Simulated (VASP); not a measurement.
# Cd24Se23 (a cell with a defect) in VASP: single point with PBE

Aim: the single point of Cd24Se23 (a cell with a defect) with PBE.

Everything below comes from runs of VASP 6.6.1. Logs are shortened: lines on timing, memory, paths and dates and some standing lists are left out, and cuts for length are marked.

## Step 1: The cell of the first run

The cell holds a defect, 47 atoms: a = 12.900 Å, b = 8.600 Å, c = 14.040 Å, α = 90.00°, β = 90.00°, γ = 120.00°.

## Step 2: Single point, PBE (atoms taken out, then relaxed in part)

INCAR

```
SYSTEM = Cd24Se23
  PREC = Accurate
  ENCUT = 520
  EDIFF = 1E-6
  ISMEAR = -1
  SIGMA = 0.01
  LREAL = Auto
  LASPH = .TRUE.
  NELM = 80
  ALGO = Normal
  ISIF = 2
  LWAVE = .FALSE.
  LCHARG = .TRUE.
  GGA = PE
  LELF = .TRUE.
  LVHAR = .TRUE.
  NBANDS = 242
  NELECT = 424.0
  LUSENCCL = .FALSE.
```

KPOINTS

```
Automatic mesh
0
G
  2 3 2
  0 0 0
```

POSCAR

```
Cd24Se23
1.0
   12.9000000000      0.0000000000      0.0000000000
   -4.3000000000      7.4478184726      0.0000000000
    0.0000000000      0.0000000000     14.0400000000
Cd Se
24 23
Direct
    0.1107846577      0.3337070956     -0.0385544247
    0.1096265263      0.3328086413      0.5077160185
    0.1054144624      0.8287147246     -0.0024071767
    0.1126461985      0.8333999972      0.5063858807
    0.4483176253      0.3386101755     -0.0023239953
    0.4465356879      0.3333686443      0.5035326427
    0.4498381144      0.8353453182      0.0003081183
    0.4452261933      0.8363426931      0.5025872697
    0.7756679821      0.3371832205     -0.0017059641
    0.7717433590      0.3275277498      0.5045598572
    0.7758069398      0.8258257395     -0.0015535564
    0.7769776737      0.8354587294      0.5060858792
    0.2414732054      0.1363888212      0.2634846634
    0.2236859017      0.1661281315      0.7516296342
    0.2463395109      0.7280523257      0.2613752048
    0.2250645295      0.6705095152      0.7527032788
    0.5589599609      0.1746936980      0.2474026891
    0.5544668638      0.1660800412      0.7516629711
    0.5603896916      0.6660406553      0.2583262792
    0.5548041790      0.6665848399      0.7480575549
    0.8419199546      0.1296956210      0.2634894656
    0.8860006703      0.1655643607      0.7544038411
    0.8877032738      0.6655215830      0.2668352589
    0.8878122143      0.6647533624      0.7467912845
    0.1102931789      0.3334716997      0.6944916077
    0.1033930690      0.8252238949      0.1869552243
    0.1120342931      0.8332988457      0.6924197087
    0.4452833038      0.3401820396      0.1859712125
    0.4442083449      0.3327569989      0.6898737547
    0.4527868107      0.8351511341      0.1879809456
    0.4444980138      0.8344941814      0.6890715610
    0.7827081619      0.3446210678      0.1868224640
    0.7760336998      0.3303106082      0.6907825806
    0.7803602968      0.8253361928      0.1871282006
    0.7781326720      0.8352434011      0.6920713083
    0.2209977948      0.1678786403      0.4428916094
    0.2245043372      0.1632699442      0.9417835188
    0.2208629169      0.6631447548      0.4408170415
    0.2263621949      0.6747940540      0.9427737884
    0.5535057664      0.1655662930      0.4351031905
    0.5546255721      0.1660648488      0.9392700706
    0.5557621908      0.6674262456      0.4430034051
    0.5561391530      0.6675043813      0.9363202911
    0.8893767861      0.1687623335      0.4420297043
    0.8835140290      0.1624618033      0.9439415263
    0.8885570175      0.6660232495      0.4497489592
    0.8877439094      0.6653743695      0.9354556521
```

Potentials or basis: VASP PAW PBE potentials, release 64 (Cd, Se).

Started as:

```console
$ cat potpaw_PBE.64/Cd/POTCAR potpaw_PBE.64/Se/POTCAR > POTCAR
$ mpirun -np 1 vasp_std > vasp.out
```

OUTCAR:

```text
SYSTEM = Cd24Se23
   PREC = Accurate
   ENCUT = 520
   EDIFF = 1E-6
   ISMEAR = -1
   LREAL = Auto
   LASPH = .TRUE.
   NELM = 80
   ISIF = 2
   GGA = PE
   NELECT = 424.0

 ion  position               nearest neighbor table
   1  0.111  0.334  0.961-  45 2.55  39 2.55  37 2.55
   2  0.110  0.333  0.508-  25 2.62  44 2.63  38 2.63  36 2.63
   3  0.105  0.829  0.998-  47 2.58  37 2.61  39 2.62  26 2.66
   4  0.113  0.833  0.506-  27 2.61  46 2.63  38 2.64  36 2.65
   5  0.448  0.339  0.998-  43 2.60  41 2.61  37 2.62  28 2.64
   6  0.447  0.333  0.504-  29 2.62  40 2.63  42 2.63  36 2.66
   7  0.450  0.835  0.000-  43 2.60  41 2.61  39 2.62  30 2.64
[... 11 lines left out ...]
  19  0.560  0.666  0.258-  42 2.59  28 2.63  30 2.65  34 2.65
  20  0.555  0.667  0.748-  35 2.62  29 2.62  31 2.62  43 2.64
  21  0.842  0.130  0.263-  34 2.56  44 2.56  32 2.56
  22  0.886  0.166  0.754-  35 2.61  33 2.61  25 2.64  45 2.66
  23  0.888  0.666  0.267-  46 2.57  34 2.64  32 2.64  26 2.66
  24  0.888  0.665  0.747-  35 2.61  33 2.61  27 2.62  47 2.65
  25  0.110  0.333  0.694-   2 2.62  14 2.64  16 2.64  22 2.64
  26  0.103  0.825  0.187-  13 2.59  15 2.59  23 2.66   3 2.66
  27  0.112  0.833  0.692-   4 2.61  14 2.61  16 2.62  24 2.62
[... 18 lines left out ...]
  46  0.889  0.666  0.450-  23 2.57   4 2.63  12 2.63  10 2.64
  47  0.888  0.665  0.935-   3 2.58   9 2.60  11 2.60  24 2.65

  Warning from LATTYP: Monoclinic adjustment (A1->A3, A2->A1, A3->A2)!
  Warning from LATTYP: Got some problem with cell dimensions!
  Tried to take original basis but could not verify dimensions!
  LATTYP: Found a simple monoclinic cell.
 ALAT       =     8.6000000000
 B/A-ratio  =     1.6325581395
 C/A-ratio  =     1.3228756555
 COS(beta)  =    -0.1889822365

  Lattice vectors:

 A1 = (  -4.3000000000,   7.4478184726,   0.0000000000)
 A2 = (   0.0000000000,   0.0000000000, -14.0400000000)
 A3 = (  -8.6000000000,  -7.4478184726,   0.0000000000)

Analysis of symmetry for initial positions (statically):
=====================================================================
 Subroutine PRICEL returns:
 Original cell was already a primitive cell.

 Routine SETGRP: Setting up the symmetry group for a
 simple monoclinic supercell.

 Subroutine GETGRP returns: Found  1 space group operations
 (whereof  1 operations were pure point group operations)
 out of a pool of  4 trial point group operations.

The static configuration has the point symmetry C_1 .

Analysis of symmetry for dynamics (positions and initial velocities):
=====================================================================
 Subroutine PRICEL returns:
 Original cell was already a primitive cell.

 Routine SETGRP: Setting up the symmetry group for a
 simple monoclinic supercell.

 Subroutine GETGRP returns: Found  1 space group operations
 (whereof  1 operations were pure point group operations)
 out of a pool of  4 trial point group operations.

The dynamic configuration has the point symmetry C_1 .

 Subroutine INISYM returns: Found  1 space group operations
 (whereof  1 operations are pure point group operations),
 and found     1 'primitive' translations

----------------------------------------------------------------------------------------

                                     Primitive cell

  volume of cell :    1348.9191

  direct lattice vectors                    reciprocal lattice vectors
    12.900000000  0.000000000  0.000000000     0.077519380  0.044755835 -0.000000000
    -4.300000000  7.447818473  0.000000000     0.000000000  0.134267504  0.000000000
     0.000000000  0.000000000 14.040000000     0.000000000 -0.000000000  0.071225071

  length of vectors
    12.900000000  8.600000000 14.040000000     0.089511670  0.134267504  0.071225071

  position of ions in fractional coordinates (direct lattice)
     0.110784658  0.333707096  0.961445575
     0.109626526  0.332808641  0.507716018
     0.105414462  0.828714725  0.997592823
     0.112646199  0.833399997  0.506385881
     0.448317625  0.338610176  0.997676005
[... 118 lines left out ...]
|           W    W  A    A  R    R  N N  N  II  N N  N  G       !!!           |
|           W WW W  AAAAAA  RRRRR   N  N N  II  N  N N  G  GGG   !            |
|           WW  WW  A    A  R   R   N   NN  II  N   NN  G    G                |
|           W    W  A    A  R    R  N    N  II  N    N   GGGG   !!!           |
|                                                                             |
|     Your reciprocal lattice and k-lattice belong to different lattice       |
|     classes:                                                                |
|                                                                             |
|        The reciprocal lattice is simple monoclinic,                         |
|        whereas your k-lattice is hexagonal.                                 |
|                                                                             |
|     Results are often still useful ...                                      |
|                                                                             |
 -----------------------------------------------------------------------------

 Subroutine IBZKPT returns following result:
 ===========================================

 Found      8 irreducible k-points:

 Following reciprocal coordinates:
            Coordinates               Weight
  0.000000  0.000000  0.000000      1.000000
  0.500000  0.000000  0.000000      1.000000
  0.000000  0.333333  0.000000      2.000000
  0.500000  0.333333  0.000000      2.000000
  0.000000  0.000000  0.500000      1.000000
  0.500000  0.000000  0.500000      1.000000
  0.000000  0.333333  0.500000      2.000000
  0.500000  0.333333  0.500000      2.000000
   k-points           NKPTS =      8   k-points in BZ     NKDIM =      8   number of bands    NBANDS=    242
   number of dos      NEDOS =    301   number of ions     NIONS =     47
   total plane-waves  NPLWV = 663552
   dimension x,y,z NGX =    96 NGY =   64 NGZ =  108
   dimension x,y,z NGXF=   192 NGYF=  128 NGZF=  216
   ions per type =              24  23
   NGX,Y,Z   is equivalent  to a cutoff of  12.37, 12.37, 12.79 a.u.
   NGXF,Y,Z  is equivalent  to a cutoff of  24.74, 24.74, 25.58 a.u.
 SYSTEM =  Cd24Se23
   PREC   = accura    normal or accurate (medium, high low for compatibility)
   ISTART =      0    job   : 0-new  1-cont  2-samecut
   ICHARG =      2    charge: 1-file 2-atom 10-const
   ISPIN  =      1    spin polarized calculation?
   LNONCOLLINEAR =      F non collinear calculations
   LSORBIT =      F    spin-orbit coupling
   LASPH  =      T    aspherical Exc in radial PAW
   ENCUT  =  520.0 eV  38.22 Ry    6.18 a.u.  23.99 15.99 26.11*2*pi/ulx,y,z
   NELM   =     80;   NELMIN=  2; NELMDL= -5     # of ELM steps
   EDIFF  = 0.1E-05   stopping-criterion for ELM
   LREAL  =      T    real-space projection
   EDIFFG = 0.1E-04   stopping-criterion for IOM
   NSW    =      0    number of steps for IOM
   IBRION =     -1    ionic relax: 0-MD 1-quasi-New 2-CG
   NFREE  =      0    steps in history (QN), initial steepest desc. (CG)
   ISIF   =      2    stress and relaxation
   ISYM   =      2    0-nonsym 1-usesym 2-fastsym
   POTIM  = 0.5000    time-step for ionic-motion
   TEBEG  =    0.0;   TEEND  =   0.0 temperature during run
   PSTRESS=    0.0 pullay stress
   NELECT =     424.0000    total number of electrons
   NUPDOWN=      -1.0000    fix difference up-down
   EMIN   =  10.00;   EMAX   =-10.00  energy-range for DOS
   EFERMI =   0.00;   METHOD = LEGACY
   ISMEAR =    -1;   SIGMA  =   0.01  broadening in eV -4-tet -1-fermi 0-gaus
   EFERMI_NEDOS =   21; number of points for ismear=-14 and -15
   IALGO  =     38    algorithm
   IMIX   =      4    mixing-type and parameters
     AMIX     =   0.40;   BMIX     =  1.00
     AMIX_MAG =   1.60;   BMIX_MAG =  1.00
  volume/ion in A,a.u.               =      28.70       193.68
  Fermi-wavevector in a.u.,A,eV,Ry     =   1.113102  2.103457 16.857553  1.238995
  Thomas-Fermi vector in A             =   2.249683
   LORBIT       =      0    0 simple, 1 ext, 2 COOP (PROOUT), +10 PAW based schemes
   GGA     = PE    functional components
   LHFCALC =     F    Hartree Fock is set to
   AEXX    =    0.0000 exact exchange contribution
   IVDW    =     0    specifies the selected vdW correction
   LEPSILON=     F    determine dielectric tensor
   LRPA    =     F    only Hartree local field effects (RPA)
 non-spin polarized calculation
  energy-cutoff  :      520.00
  volume of cell :     1348.92
 maximum number of plane-waves:     36326
 NGX is ok and might be reduce to    96

 number of electron     423.9999997 magnetization

 Free energy of the ion-electron system (eV)
  ---------------------------------------------------
  ext. energy  EPLUGINS =         0.00000000
  ---------------------------------------------------
  free energy    TOTEN  =      -128.25619887 eV

  energy without entropy =     -128.25619887  energy(sigma->0) =     -128.25619887

 E-fermi :   1.0886     XC(G=0):  -8.7061

 val. band max:        0.8525475904   @ k =   0.0000   0.0000   0.0000
 cond. band min:       1.4156300145   @ k =   0.0000   0.0000   0.0000
 fundamental gap:      0.5630824241
 Fermi energy:         1.0885693377

 k-point     1 :       0.0000    0.0000    0.0000
  band No.  band energies     occupation
      1     -11.8820      2.00000
      2     -11.7077      2.00000
      3     -11.6714      2.00000
      4     -11.6527      2.00000
      5     -11.6327      2.00000
      6     -11.5591      2.00000
[... 1805 lines left out ...]
    223       4.1365      0.00000
    224       4.1895      0.00000
 [bands above 224 left out]

------------------------ aborting loop because EDIFF is reached ----------------------------------------

  FORCE on cell =-STRESS in cart. coord.  units (eV):
  Direction    XX          YY          ZZ          XY          YZ          ZX
  --------------------------------------------------------------------------------------
  -------------------------------------------------------------------------------------
  Total       18.3841000     18.9067930     17.8696278     -0.2599693     -0.0554073     -0.0606220
  in kB       21.8356968     22.4565249     21.2246329     -0.3087783     -0.0658099     -0.0720038
  external PRESSURE =      21.8389515 kB  Pullay stress =       0.0000000 kB

 VOLUME and BASIS-vectors are now :
 -----------------------------------------------------------------------------
  energy-cutoff  :      520.00
  volume of cell :     1348.92
      direct lattice vectors                 reciprocal lattice vectors
    12.900000000  0.000000000  0.000000000     0.077519380  0.044755835 -0.000000000
    -4.300000000  7.447818473  0.000000000     0.000000000  0.134267504  0.000000000
     0.000000000  0.000000000 14.040000000     0.000000000 -0.000000000  0.071225071

 POSITION                                       TOTAL-FORCE (eV/Angst)
 -----------------------------------------------------------------------------------
     -0.00582      2.48539     13.49870         0.002137      0.000419      0.015158
     -0.01689      2.47870      7.12833         0.000191      0.000318     -0.005653
     -2.20363      6.17212     14.00620         0.002966     -0.000992      0.007156
     -2.13048      6.20701      7.10966        -0.005894     -0.001346      0.001263
      4.32727      2.52191     14.00737        -0.001695     -0.000421      0.002410
      4.32683      2.48287      7.06960        -0.002918      0.001076     -0.000707
[... 39 lines left out ...]
      8.59849      4.96042      6.31448        -0.000416     -0.004958      0.012949
      8.59079      4.95559     13.13380        -0.002036      0.000806     -0.021341
 -----------------------------------------------------------------------------------
    total drift:                               -0.002507     -0.031135      0.028626

  FREE ENERGIE OF THE ION-ELECTRON SYSTEM (eV)
  ---------------------------------------------------
  free  energy   TOTEN  =      -128.2561988657 eV

  energy  without entropy=     -128.2561988657  energy(sigma->0) =     -128.25619887
```

Run time: 6.5 min. Hardware: 1 × NVIDIA H100 80GB with 1 thread of AMD EPYC 7R13 (Zen 3), shared host; peak memory 2.9 GiB.

What came out:

* Free energy: -128.2562 eV
* Largest force: 0.030 eV/Å

Forces in eV/Å, atoms in the order of the input:
```
Cd   0.002  0.000  0.015
Cd   0.000  0.000 -0.006
Cd   0.003 -0.001  0.007
Cd  -0.006 -0.001  0.001
Cd  -0.002  0.000  0.002
Cd  -0.003  0.001 -0.001
Cd   0.002  0.005  0.006
Cd  -0.001  0.000  0.001
Cd  -0.001  0.002  0.014
Cd   0.001  0.006 -0.003
Cd   0.002 -0.001  0.011
Cd   0.003  0.001  0.001
Cd  -0.018  0.002 -0.006
Cd  -0.001  0.000  0.006
Cd   0.002 -0.015 -0.012
Cd   0.000  0.000  0.000
Cd   0.011 -0.003  0.006
Cd   0.001  0.002 -0.009
Cd   0.000  0.010 -0.007
Cd   0.004  0.002  0.003
Cd   0.002  0.005 -0.016
Cd   0.000  0.000 -0.006
Cd   0.004 -0.002 -0.002
Cd   0.001 -0.001  0.006
Se   0.003  0.001  0.003
Se  -0.016 -0.009 -0.007
Se  -0.002  0.000  0.003
Se   0.002  0.017 -0.018
Se   0.003 -0.006 -0.002
Se   0.011 -0.005 -0.005
Se   0.001  0.011 -0.010
Se  -0.003  0.024 -0.016
Se  -0.004 -0.008  0.006
Se   0.012 -0.016 -0.006
Se  -0.006 -0.001  0.004
Se  -0.009  0.013  0.008
Se   0.005  0.001  0.004
Se   0.005 -0.024  0.017
Se  -0.002  0.014  0.013
Se   0.002 -0.006 -0.016
Se  -0.005 -0.015  0.000
Se  -0.002 -0.004  0.002
Se  -0.002  0.006 -0.014
Se   0.016  0.003  0.018
Se  -0.012 -0.005  0.014
Se   0.000 -0.005  0.013
Se  -0.002  0.001 -0.021
```

Caveat: the cell carries a net charge on a neutralising background, which shifts energy and pressure; the cell differs from its parent crystal (atoms taken out, then relaxed in part); the cell is charged against a uniform background, so pressure and absolute levels hang on convention.
